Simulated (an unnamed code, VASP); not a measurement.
## Two plane-wave programs on BN

```
CELL_PARAMETERS angstrom
0.00000 1.80750 1.80750
1.80750 0.00000 1.80750
1.80750 1.80750 0.00000
ATOMIC_POSITIONS crystal
B 0.00000 0.00000 0.00000
N 0.75000 0.75000 0.75000
```

Alike in both runs: task electric field gradients; functional PBEsol; k mesh 11 × 11 × 11; occupations fermi-dirac, width 0.02 eV; no spin polarisation.

|  | VASP | unnamed code |
| --- | --- | --- |
| version | VASP 6.6.1 | unnamed code |
| potentials or method | VASP PAW PBE potentials, release 64 (B, N) | PAW with the unnamed code's default frozen-core files, scalar-relativistic |
| plane-wave cutoff (eV) | 520 | 420 |
| valence electrons in the cell | 8 | 8 |

The unnamed code gave:

* gap on the k mesh at the Fermi level (eV): 4.40
* pressure (GPa): -2.9

Task: What did VASP give for the same quantities?

Result: gap on the k mesh at the Fermi level (eV): 4.38; pressure (GPa): -2.4.

VASP's potentials were made for PBE, not for PBEsol. With one functional, cell and mesh, what is left measures potentials, basis and numerics.
